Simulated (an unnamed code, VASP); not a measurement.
**Ir: VASP beside the unnamed code**

```
CELL_PARAMETERS angstrom
2.75138 0.00000 0.00000
-1.37569 2.38276 0.00000
0.00000 0.00000 4.46229
ATOMIC_POSITIONS crystal
Ir 0.66935 0.33687 0.74830
Ir 0.33065 0.66313 0.25170
```

Alike in both runs: task relaxation of cell and atoms; functional PBE; dispersion D4; k mesh 11 × 11 × 6; occupations fermi-dirac, width 0.05 eV; no spin polarisation.

|  | VASP | unnamed code |
| --- | --- | --- |
| version | VASP 6.6.1 | unnamed code |
| potentials or method | VASP PAW PBE potentials, release 64 (Ir) | unnamed-code PAW |
| plane-wave cutoff (eV) | 600 | 420 |
| valence electrons in the cell | 18 | 34 |

```tsv
	VASP	unnamed code	unnamed code less VASP
gap on the k mesh at the Fermi level, each at its own relaxed structure (eV)	none	none	-
relaxed volume (Å³/atom)	14.23	14.20	-0.027
relaxed length of the cell vector where the two differ most in proportion (Å)	2.727	2.725	-0.0021
```

A gap of «none» marks a metal or a gap that the smearing closes. VASP's potentials hold 18 valence electrons a cell and the unnamed code's 34, so a difference there can come from the potentials and not from the codes.

Neither program's run includes spin-orbit coupling. Noted on the unnamed code's run: the plane-wave basis is chosen anew once the cell has moved, so the energies of steps on either side of that aren't comparable.

Cost of the runs:

|  | VASP | unnamed code |
| --- | --- | --- |
| wall time | not given | 35 s |
| run on | 1 core | 2 threads |
| processor | Intel Xeon Platinum 8488C (Sapphire Rapids) | Intel Xeon at 2.7 GHz |
| launch command | `mpirun -np 1 vasp_std > vasp.out` | `dft run input.yaml --threads 2 --pin off --max-ram 5632MiB --backend cpu --events-out ev --progress --plain --runs-dir out` |

Each time is that of a single run on a shared host, so it is rough. The unnamed code's time covers its whole relaxation, of 6 steps. The unnamed code was a development build. These times show the scale of the cost.
